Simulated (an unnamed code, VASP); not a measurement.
Two plane-wave programs on B2Pb2O

Contents of INCAR:

```
  PREC = Accurate
  ENCUT = 520
  EDIFF = 1E-7
  ISMEAR = 0
  SIGMA = 0.1
  LREAL = False
  LASPH = True
  NELM = 60
  ALGO = Normal
  ISIF = 2
  LWAVE = False
  LCHARG = False
  GGA = PE
  NBANDS = 28
```

The input KPOINTS:

```
Automatic mesh
0
Gamma
  4 4 4
```

File POSCAR:

```
B2Pb2O
1.0
    3.9857013300      0.0000000000      0.0000000000
    0.0000000000      3.9857013300      0.0000000000
    0.0000000000      0.0000000000      5.2692932900
B Pb O
2 2 1
Direct
    0.5000000000      0.0000000000      0.5000000000
    0.0000000000      0.5000000000      0.5000000000
    0.5000000000      0.5000000000      0.7247068300
    0.5000000000      0.5000000000      0.2752931700
    0.0000000000      0.0000000000      0.0000000000
```

Input for the unnamed code:

```yaml
crystal:
  lattice:
    - [3.98570133, 0.0, 0.0]
    - [0.0, 3.98570133, 0.0]
    - [0.0, 0.0, 5.26929329]
  atoms:
    - { symbol: B, position: [0.5, 0.0, 0.5] }
    - { symbol: B, position: [0.0, 0.5, 0.5] }
    - { symbol: Pb, position: [0.5, 0.5, 0.72470683] }
    - { symbol: Pb, position: [0.5, 0.5, 0.27529317] }
    - { symbol: O, position: [0.0, 0.0, 0.0] }
basis:
  ecutwfc: 420
kpoints:
  mp_grid: { grid: [4, 4, 4] }
hamiltonian:
  xc: pbe
scf:
  occupations: { method: gaussian, width: 0.1 }
  lower_state_search: "off"
output:
  forces: true
  stress: true
  eigenvalues: true
```

Change from the starting cell: species swapped into the BaAs2Pd2 type (P4/mmm, No. 123).

Alike in both runs: task single point; functional PBE; k mesh 4 × 4 × 4; occupations gaussian, width 0.1 eV; no spin polarisation.

```csv
,VASP,unnamed code
version,VASP 6.6.1,unnamed code
potentials or method,"VASP PAW PBE potentials, release 64 (B, Pb_d, O)","scalar-relativistic, plane waves, PAW"
plane-wave cutoff (eV),520,420
valence electrons in the cell,40,40
```

|  | VASP | unnamed code | unnamed code less VASP |
| --- | --- | --- | --- |
| gap on the k mesh at the Fermi level (eV) | none | none | - |
| pressure (GPa) | 26.1 | 26.2 | +0.07 |
| traceless stress, the component that is largest in VASP (GPa) | 37.58 | 37.39 | -0.192 |
| rms of the force components (eV/Å) | 4.844 | 4.806 | -0.0374 |

Atom by atom the forces differ by 0.037 eV/Å (rms over components). A gap of «none» marks a metal or a gap that the smearing closes. The functional is the same, so the differences come from potentials, cutoffs and numerics.

The k mesh is coarse, so the values compare programs but aren't converged. Neither program's run includes spin-orbit coupling.

Run times:

|  | unnamed code | VASP |
| --- | --- | --- |
| wall time | 2.8 s | not given |
| run on | 1 thread | 1 core |
| processor | Arm Neoverse V1 | virtual AMD Turin |
| launch command | `dft run input.yaml --threads 1 --pin off --max-ram 2048MiB --backend cpu --events-out ev --progress --plain --runs-dir out` | `mpirun -np 1 vasp_std > vasp.out` |

Each time is that of a single run on a shared host, so it is rough. A run may also have computed things that aren't shown. The unnamed code was a development build.
